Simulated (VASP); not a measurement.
**Na2Ta3: single point with PBE**

Na2Ta3:

```xyz
5
Lattice="4.8177 0.0000 0.0000 0.0000 4.8177 0.0000 0.0000 0.0000 4.8177" Properties=species:S:1:pos:R:3 pbc="T T T"
Na    0.0000    0.0000    0.0000
Na    2.4089    2.4089    2.4089
Ta    0.0000    2.4089    2.4089
Ta    2.4089    0.0000    2.4089
Ta    2.4089    2.4089    0.0000
```

The cell was generated, and may not be a known phase.

| Item | Value |
| --- | --- |
| Program | VASP 6.6.1 |
| Task | single point |
| Functional | PBE |
| Potentials or basis | VASP PAW PBE potentials, release 64 (Na_pv, Ta_pv) |
| Cutoff | 500 eV |
| k mesh | 4 × 4 × 4 |
| Occupations | gaussian, width 0.1 eV |
| Spin | no spin polarisation |
| Dipole correction | no |
| Further INCAR settings | ALGO = Normal; EDIFF = 1e-06; NBANDS = 32 |

- Pressure: 0.2 GPa
- Band gap on the k mesh: zero (an odd number of electrons rules out a gap without spin polarisation)

Levels at points of the mesh, in eV from the Fermi level:
```
           k point  band 19  band 20  band 21  band 22  band 23  band 24  band 25  band 26  band 27  band 28
(0.00, 0.00, 0.00)    -1.74    -1.74    -1.61    -1.61     1.50     1.50     1.50     1.71     1.71     1.71
(0.50, 0.00, 0.00)    -1.25    -0.87    -0.87    -0.24    -0.24    -0.21     0.64     0.71     0.94     1.36
(0.50, 0.50, 0.00)    -1.32    -0.97    -0.35    -0.32    -0.32    -0.24    -0.24     0.81     1.15     1.15
(0.50, 0.50, 0.50)    -1.87     0.18     0.18     0.18     0.46     0.46     0.46     0.57     1.16     1.16
```

Wall time 26 s on 1 thread of Intel Xeon 8481C, on a shared host, peak memory 0.21 GiB.

Caveat: spin-orbit coupling is left out, which moves the levels of the heavy elements.
